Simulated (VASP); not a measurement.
# InSe (P6_3/mmc) in VASP: relaxation of the atoms with PBE

Aim: the relaxation of the atoms of InSe with PBE.

Program: VASP 6.6.1. These are calculated values, not measurements. Logs are shortened: lines on timing, memory, paths and dates and some standing lists are left out, and cuts for length are marked.

### Step 1. The cell of the first run

Symmetry: P6_3/mmc, No. 194, hexagonal system. Conventional cell: a = 4.042 Å, b = 4.042 Å, c = 17.428 Å, α = 90.00°, β = 90.00°, γ = 120.00°. Within 3.5 Å of In (site symmetry 3m) lie 3 Se at 2.65 Å and 1 In at 2.80 Å. Within 3.5 Å of Se (site symmetry 3m) lie 3 In at 2.65 Å.

### Step 2. Relaxation of the atoms, PBE

INCAR reads:

```
  PREC = Accurate
  ENCUT = 520
  EDIFF = 1E-7
  ISMEAR = -1
  SIGMA = 0.05
  LREAL = F
  LASPH = T
  NELM = 80
  ALGO = Normal
  ISIF = 2
  LWAVE = F
  LCHARG = F
  GGA = PE
  IBRION = 2
  NSW = 80
  EDIFFG = -0.02
  KPAR = 4
```

KPOINTS reads:

```
Automatic mesh
0
Gamma
  9 9 2
```

POSCAR reads:

```
InSe
1.0
    4.0417341675      0.0000000000      0.0000000000
   -2.0208670837      3.5002444644      0.0000000000
    0.0000000000      0.0000000000     17.4284434000
In Se
4 4
Direct
    0.3333333333      0.6666666667      0.3303039600
    0.6666666667      0.3333333333      0.8303039600
    0.6666666667      0.3333333333      0.6696960400
    0.3333333333      0.6666666667      0.1696960400
    0.3333333333      0.6666666667      0.5973247600
    0.6666666667      0.3333333333      0.0973247600
    0.6666666667      0.3333333333      0.4026752400
    0.3333333333      0.6666666667      0.9026752400
```

Potentials or basis: VASP PAW PBE potentials, release 64 (In_d, Se).

Launch:

```sh
$ cat potpaw_PBE.64/In_d/POTCAR potpaw_PBE.64/Se/POTCAR > POTCAR
$ mpirun -np 4 vasp_std > vasp.out
```

OUTCAR:

```text
PREC = Accurate
   ENCUT = 520
   EDIFF = 1E-7
   ISMEAR = -1
   LREAL = F
   LASPH = T
   NELM = 80
   ISIF = 2
   GGA = PE
   IBRION = 2
   NSW = 80
   EDIFFG = -0.02

 ion  position               nearest neighbor table
   1  0.333  0.667  0.330-   7 2.65   7 2.65   7 2.65   4 2.80
   2  0.667  0.333  0.830-   8 2.65   8 2.65   8 2.65   3 2.80
   3  0.667  0.333  0.670-   5 2.65   5 2.65   5 2.65   2 2.80
   4  0.333  0.667  0.170-   6 2.65   6 2.65   6 2.65   1 2.80
   5  0.333  0.667  0.597-   3 2.65   3 2.65   3 2.65
   6  0.667  0.333  0.097-   4 2.65   4 2.65   4 2.65
   7  0.667  0.333  0.403-   1 2.65   1 2.65   1 2.65
   8  0.333  0.667  0.903-   2 2.65   2 2.65   2 2.65

  LATTYP: Found a hexagonal cell.
 ALAT       =     4.0417341675
 C/A-ratio  =     4.3121201637

  Lattice vectors:

 A1 = (   4.0417341675,   0.0000000000,   0.0000000000)
 A2 = (  -2.0208670837,   3.5002444644,   0.0000000000)
 A3 = (   0.0000000000,   0.0000000000,  17.4284434000)

Analysis of symmetry for initial positions (statically):
=====================================================================
 Subroutine PRICEL returns:
 Original cell was already a primitive cell.

 Routine SETGRP: Setting up the symmetry group for a
 hexagonal supercell.

 Subroutine GETGRP returns: Found 24 space group operations
 (whereof 12 operations were pure point group operations)
 out of a pool of 24 trial point group operations.

The static configuration has the point symmetry D_3d.
 The point group associated with its full space group is D_6h.

Analysis of symmetry for dynamics (positions and initial velocities):
=====================================================================
 Subroutine PRICEL returns:
 Original cell was already a primitive cell.

 Routine SETGRP: Setting up the symmetry group for a
 hexagonal supercell.

 Subroutine GETGRP returns: Found 24 space group operations
 (whereof 12 operations were pure point group operations)
 out of a pool of 24 trial point group operations.

The dynamic configuration has the point symmetry D_3d.
 The point group associated with its full space group is D_6h.

 Subroutine INISYM returns: Found 24 space group operations
 (whereof 12 operations are pure point group operations),
 and found     1 'primitive' translations

----------------------------------------------------------------------------------------

                                     Primitive cell

  volume of cell :     246.5612

  direct lattice vectors                    reciprocal lattice vectors
     4.041734167  0.000000000  0.000000000     0.247418548  0.142847165  0.000000000
    -2.020867084  3.500244464  0.000000000     0.000000000  0.285694331  0.000000000
     0.000000000  0.000000000 17.428443400     0.000000000  0.000000000  0.057377471

  length of vectors
     4.041734167  4.041734167 17.428443400     0.285694331  0.285694331  0.057377471

  position of ions in fractional coordinates (direct lattice)
     0.333333333  0.666666667  0.330303960
     0.666666667  0.333333333  0.830303960
     0.666666667  0.333333333  0.669696040
     0.333333333  0.666666667  0.169696040
     0.333333333  0.666666667  0.597324760
     0.666666667  0.333333333  0.097324760
     0.666666667  0.333333333  0.402675240
     0.333333333  0.666666667  0.902675240

  ion indices of the primitive-cell ions
   primitive index   ion index
                 1           1
                 2           2
                 3           3
                 4           4
                 5           5
                 6           6
                 7           7
                 8           8

----------------------------------------------------------------------------------------

 KPOINTS: Automatic mesh

Automatic generation of k-mesh.
 Grid dimensions read from file:
 generate k-points for:    9    9    2

 Generating k-lattice:

  Cartesian coordinates                     Fractional coordinates (reciprocal lattice)
     0.027490950  0.015871907  0.000000000     0.111111111  0.000000000  0.000000000
     0.000000000  0.031743815  0.000000000     0.000000000  0.111111111  0.000000000
     0.000000000  0.000000000  0.028688735     0.000000000  0.000000000  0.500000000

  Length of vectors
     0.031743815  0.031743815  0.028688735

  Shift w.r.t. Gamma in fractional coordinates (k-lattice)
     0.000000000  0.000000000  0.000000000

 Subroutine IBZKPT returns following result:
 ===========================================

 Found     24 irreducible k-points:

 Following reciprocal coordinates:
            Coordinates               Weight
  0.000000  0.000000  0.000000      1.000000
  0.111111 -0.000000  0.000000      6.000000
  0.222222 -0.000000  0.000000      6.000000
  0.333333 -0.000000  0.000000      6.000000
  0.444444 -0.000000  0.000000      6.000000
  0.111111  0.111111  0.000000      6.000000
[... 16 lines left out ...]
  0.333333  0.222222  0.500000     12.000000
  0.333333  0.333333  0.500000      2.000000
   k-points           NKPTS =     24   k-points in BZ     NKDIM =     24   number of bands    NBANDS=     45
   number of dos      NEDOS =    301   number of ions     NIONS =      8
   total plane-waves  NPLWV = 126000
   dimension x,y,z NGX =    30 NGY =   30 NGZ =  140
   dimension x,y,z NGXF=    60 NGYF=   60 NGZF=  280
   ions per type =               4   4
   NGX,Y,Z   is equivalent  to a cutoff of  12.34, 12.34, 13.35 a.u.
   NGXF,Y,Z  is equivalent  to a cutoff of  24.68, 24.68, 26.71 a.u.
 SYSTEM =  unknown system
   PREC   = accura    normal or accurate (medium, high low for compatibility)
   ISTART =      0    job   : 0-new  1-cont  2-samecut
   ICHARG =      2    charge: 1-file 2-atom 10-const
   ISPIN  =      1    spin polarized calculation?
   LNONCOLLINEAR =      F non collinear calculations
   LSORBIT =      F    spin-orbit coupling
   LASPH  =      T    aspherical Exc in radial PAW
   ENCUT  =  520.0 eV  38.22 Ry    6.18 a.u.   7.51  7.51 32.41*2*pi/ulx,y,z
   NELM   =     80;   NELMIN=  2; NELMDL= -5     # of ELM steps
   EDIFF  = 0.1E-06   stopping-criterion for ELM
   LREAL  =      F    real-space projection
   EDIFFG = -.2E-01   stopping-criterion for IOM
   NSW    =     80    number of steps for IOM
   IBRION =      2    ionic relax: 0-MD 1-quasi-New 2-CG
   NFREE  =      1    steps in history (QN), initial steepest desc. (CG)
   ISIF   =      2    stress and relaxation
   ISYM   =      2    0-nonsym 1-usesym 2-fastsym
   POTIM  = 0.5000    time-step for ionic-motion
   TEBEG  =    0.0;   TEEND  =   0.0 temperature during run
   PSTRESS=    0.0 pullay stress
   NELECT =      76.0000    total number of electrons
   NUPDOWN=      -1.0000    fix difference up-down
   EMIN   =  10.00;   EMAX   =-10.00  energy-range for DOS
   EFERMI =   0.00;   METHOD = LEGACY
   ISMEAR =    -1;   SIGMA  =   0.05  broadening in eV -4-tet -1-fermi 0-gaus
   EFERMI_NEDOS =   21; number of points for ismear=-14 and -15
   IALGO  =     38    algorithm
   IMIX   =      4    mixing-type and parameters
     AMIX     =   0.40;   BMIX     =  1.00
     AMIX_MAG =   1.60;   BMIX_MAG =  1.00
  volume/ion in A,a.u.               =      30.82       207.98
  Fermi-wavevector in a.u.,A,eV,Ry     =   1.105871  2.089793 16.639253  1.222951
  Thomas-Fermi vector in A             =   2.242364
   LORBIT       =      0    0 simple, 1 ext, 2 COOP (PROOUT), +10 PAW based schemes
   GGA     = PE    functional components
   LHFCALC =     F    Hartree Fock is set to
   AEXX    =    0.0000 exact exchange contribution
   IVDW    =     0    specifies the selected vdW correction
   LEPSILON=     F    determine dielectric tensor
   LRPA    =     F    only Hartree local field effects (RPA)
 conjugate gradient relaxation of ions
 non-spin polarized calculation
  energy-cutoff  :      520.00
  volume of cell :      246.56
 maximum number of plane-waves:      6688
 NGX is ok and might be reduce to    30

--------------------------------------- Ionic step        1  -------------------------------------------

 number of electron      75.9999983 magnetization

 Free energy of the ion-electron system (eV)
  ---------------------------------------------------
  ext. energy  EPLUGINS =         0.00000000
  ---------------------------------------------------
  free energy    TOTEN  =       -28.38946521 eV

  energy without entropy =      -28.38939604  energy(sigma->0) =      -28.38943062

------------------------ aborting loop because EDIFF is reached ----------------------------------------

  FORCE on cell =-STRESS in cart. coord.  units (eV):
  Direction    XX          YY          ZZ          XY          YZ          ZX
  --------------------------------------------------------------------------------------
  -------------------------------------------------------------------------------------
  Total        2.5949071      2.5949071      2.3889055      0.0000000     -0.0000000      0.0000000
  in kB       16.8619452     16.8619452     15.5233280      0.0000000     -0.0000000      0.0000000
  external PRESSURE =      16.4157395 kB  Pullay stress =       0.0000000 kB

 VOLUME and BASIS-vectors are now :
 -----------------------------------------------------------------------------
  energy-cutoff  :      520.00
  volume of cell :      246.56
      direct lattice vectors                 reciprocal lattice vectors
     4.041734167  0.000000000  0.000000000     0.247418548  0.142847165  0.000000000
    -2.020867084  3.500244464  0.000000000     0.000000000  0.285694331  0.000000000
     0.000000000  0.000000000 17.428443400     0.000000000  0.000000000  0.057377471
[... 127 lines left out ...]
 POSITION                                       TOTAL-FORCE (eV/Angst)
 -----------------------------------------------------------------------------------
     -0.00000      2.33350      5.75136        -0.000000     -0.000000      0.076508
      2.02087      1.16675     14.46558         0.000000     -0.000000      0.076508
      2.02087      1.16675     11.67708         0.000000      0.000000     -0.076508
     -0.00000      2.33350      2.96286        -0.000000      0.000000     -0.076508
     -0.00000      2.33350     10.39007         0.000000      0.000000     -0.045204
      2.02087      1.16675      1.67584        -0.000000     -0.000000     -0.045204
      2.02087      1.16675      7.03838        -0.000000     -0.000000      0.045204
     -0.00000      2.33350     15.75260         0.000000     -0.000000      0.045204
 -----------------------------------------------------------------------------------
    total drift:                               -0.000000      0.000000      0.000000

  FREE ENERGIE OF THE ION-ELECTRON SYSTEM (eV)
  ---------------------------------------------------
  free  energy   TOTEN  =       -28.4005349921 eV

  energy  without entropy=      -28.4004849041  energy(sigma->0) =      -28.40050995

--------------------------------------- Ionic step        5  -------------------------------------------

 number of electron      75.9999987 magnetization

 Free energy of the ion-electron system (eV)
  ---------------------------------------------------
  ext. energy  EPLUGINS =         0.00000000
  ---------------------------------------------------
  free energy    TOTEN  =       -28.40381568 eV

  energy without entropy =      -28.40375583  energy(sigma->0) =      -28.40378575

 E-fermi :   3.7524     XC(G=0):  -8.6412

 val. band max:        3.4606508263   @ k =   0.0000   0.0000   0.0000
 cond. band min:       3.9996525783   @ k =   0.0000   0.0000   0.0000
 fundamental gap:      0.5390017520
 Fermi energy:         3.7524160607

 k-point     1 :       0.0000    0.0000    0.0000
  band No.  band energies     occupation
      1     -11.1492      2.00000
      2     -11.1489      2.00000
      3     -10.9735      2.00000
      4     -10.9735      2.00000
      5     -10.9733      2.00000
      6     -10.9733      2.00000
[... 1163 lines left out ...]
 POSITION                                       TOTAL-FORCE (eV/Angst)
 -----------------------------------------------------------------------------------
     -0.00000      2.33350      5.76214        -0.000000     -0.000000      0.007797
      2.02087      1.16675     14.47636         0.000000      0.000000      0.007797
      2.02087      1.16675     11.66630         0.000000      0.000000     -0.007797
     -0.00000      2.33350      2.95208        -0.000000      0.000000     -0.007797
     -0.00000      2.33350     10.37329         0.000000     -0.000000      0.000838
      2.02087      1.16675      1.65906        -0.000000     -0.000000      0.000838
      2.02087      1.16675      7.05516        -0.000000     -0.000000     -0.000838
     -0.00000      2.33350     15.76938        -0.000000      0.000000     -0.000838
 -----------------------------------------------------------------------------------
    total drift:                               -0.000000      0.000000      0.000000

  FREE ENERGIE OF THE ION-ELECTRON SYSTEM (eV)
  ---------------------------------------------------
  free  energy   TOTEN  =       -28.4038156790 eV

  energy  without entropy=      -28.4037558278  energy(sigma->0) =      -28.40378575

 reached required accuracy - stopping structural energy minimisation
```

Run time: 3.4 min. Hardware: 4 MPI ranks of Intel Xeon Platinum 8488C (Sapphire Rapids), shared host; peak memory 0.48 GiB.

Results:

- Free energy: -28.4038 eV
- Energy gained by relaxing: 1.8 meV/atom
- Ionic steps: 5
- Pressure after relaxing: 1.0 GPa
- Largest force after relaxing: 0.008 eV/Å
- Band gap on the k mesh: 0.54 eV

Forces in eV/Å, atoms in the order of the input:
```
In   0.000  0.000  0.008
In   0.000  0.000  0.008
In   0.000  0.000 -0.008
In   0.000  0.000 -0.008
Se   0.000  0.000  0.001
Se   0.000  0.000  0.001
Se   0.000  0.000 -0.001
Se   0.000  0.000 -0.001
```

The path:
```csv
step,energy change (eV),largest force (eV/Å),pressure (GPa)
1,0.0000,0.2133,1.64
2,-0.0078,0.1058,1.38
3,-0.0085,0.1025,1.28
4,-0.0111,0.0765,1.20
5,-0.0144,0.0078,0.97
```

Final structure:
```
In Se
1.0
     4.04173    0.00000    0.00000
    -2.02087    3.50024    0.00000
     0.00000    0.00000   17.42844
In Se
4 4
Direct
  0.33333 0.66667 0.33062
  0.66667 0.33333 0.83062
  0.66667 0.33333 0.66938
  0.33333 0.66667 0.16938
  0.33333 0.66667 0.59519
  0.66667 0.33333 0.09519
  0.66667 0.33333 0.40481
  0.33333 0.66667 0.90481
```

Caveat: spin-orbit coupling is left out, which moves the levels of the heavy elements; this functional lacks dispersion, which binds layers or chains, so the pressure and a relaxed spacing across them are unreliable.
